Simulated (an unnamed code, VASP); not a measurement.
# Two plane-wave programs on MoSeS

INCAR

```
ALGO = Normal
DIPOL = 0.5 0.5 0.372
EDIFF = 1E-6
ENCUT = 400
GGA_COMPAT = False
IDIPOL = 3
ISIF = 2
ISMEAR = 0
LASPH = True
LCHARG = False
LDIPOL = True
LREAL = False
LWAVE = False
NBANDS = 64
NELM = 120
NELMDL = -8
PREC = Accurate
SIGMA = 0.04
```

The input KPOINTS:

```
k-points
0
Gamma
  6 6 1
```

The input POSCAR:

```
MoSeS
1.0
    6.3041208836      0.0000000000      0.0000000000
   -3.1520604418      5.4595288337      0.0000000000
    0.0000000000      0.0000000000     24.1000000000
S Mo Se
4 4 4
Direct
    0.3333333333      0.1666666667      0.3065743903
    0.3333172420      0.6660753136      0.3065455245
    0.8327243965      0.1655066153      0.3065743896
    0.8338841158      0.6660523673      0.3065742925
    0.1660414404      0.3329033861      0.3700184724
    0.1674150788      0.8333468159      0.3700176469
    0.6666463070      0.3327391993      0.3700470599
    0.6664905755      0.8319792280      0.3700182159
    0.3331015762      0.1670814674      0.4406360281
    0.3333194340      0.6660779848      0.4408498093
    0.8323076958      0.1648595438      0.4406389068
    0.8345322030      0.6662834223      0.4406343745
```

Input for the unnamed code:

```yaml
crystal:
  lattice:
    - [6.3041208836, 0.0, 0.0]
    - [-3.1520604418, 5.4595288337, 0.0]
    - [0.0, 0.0, 24.1]
  atoms:
    - { symbol: S, position: [0.3333333333, 0.1666666667, 0.3065743903] }
    - { symbol: S, position: [0.333317242, 0.6660753136, 0.3065455245] }
    - { symbol: S, position: [0.8327243965, 0.1655066153, 0.3065743896] }
    - { symbol: S, position: [0.8338841158, 0.6660523673, 0.3065742925] }
    - { symbol: Mo, position: [0.1660414404, 0.3329033861, 0.3700184724] }
    - { symbol: Mo, position: [0.1674150788, 0.8333468159, 0.3700176469] }
    - { symbol: Mo, position: [0.666646307, 0.3327391993, 0.3700470599] }
    - { symbol: Mo, position: [0.6664905755, 0.831979228, 0.3700182159] }
    - { symbol: Se, position: [0.3331015762, 0.1670814674, 0.4406360281] }
    - { symbol: Se, position: [0.333319434, 0.6660779848, 0.4408498093] }
    - { symbol: Se, position: [0.8323076958, 0.1648595438, 0.4406389068] }
    - { symbol: Se, position: [0.834532203, 0.6662834223, 0.4406343745] }
basis:
  ecutwfc: 420
kpoints:
  mp_grid: { grid: [6, 6, 1] }
hamiltonian:
  xc: lda
scf:
  occupations: { method: gaussian, width: 0.04 }
  n_extra_bands: 10
  max_iter: 160
output:
  forces: true
  eigenvalues: true
  write_density: true
  write_potential: true
  elf: true
  volumetric_format: npy
efield:
  axis: 3
  dipole_correction: true
```

Alike in both runs: task single point; functional LDA; k mesh 6 × 6 × 1; occupations gaussian, width 0.04 eV; no spin polarisation.

|  | VASP | unnamed code |
| --- | --- | --- |
| version | VASP 6.6.1 | unnamed code |
| potentials or method | VASP PAW LDA potentials, release 64 (S, Mo_sv, Se), cutoff 400 eV | scalar-relativistic, plane waves, PAW |
| valence electrons in the cell | 104 | 144 |

|  | VASP | unnamed code | unnamed code less VASP |
| --- | --- | --- | --- |
| gap on the k mesh at the Fermi level (eV) | 1.70 | 1.70 | -0.005 |
| least direct gap on the mesh (eV) | 1.70 | 1.70 | -0.005 |
| rms of the force components (eV/Å) | 0.028 | 0.020 | -0.0086 |

LDA's correlation is that of Perdew and Zunger in VASP and of Perdew and Wang (1992) in the unnamed code. Atom by atom the forces differ by 0.034 eV/Å (rms over components). VASP's potentials hold 104 valence electrons a cell and the unnamed code's 144, so a difference there can come from the potentials and not from the codes. The unnamed code's warnings: structure snapped to symmetry, xc potential rough in thin density.

Time and hardware:

|  | unnamed code | VASP |
| --- | --- | --- |
| wall time | 9.8 s | not given |
| run on | 8 threads | 1 core |
| processor | Intel Xeon Platinum 8488C (Sapphire Rapids) | Intel Xeon 8259CL |
| launch command | `dft run input.yaml --threads 8 --pin off --max-ram 20480MiB --backend cpu --events-out ev --progress --plain --runs-dir out` | `mpirun -np 1 vasp_std > vasp.out` |

Each run was timed once on a shared host, so it is rough. A run may also have computed things that aren't shown. The unnamed code was a development build.
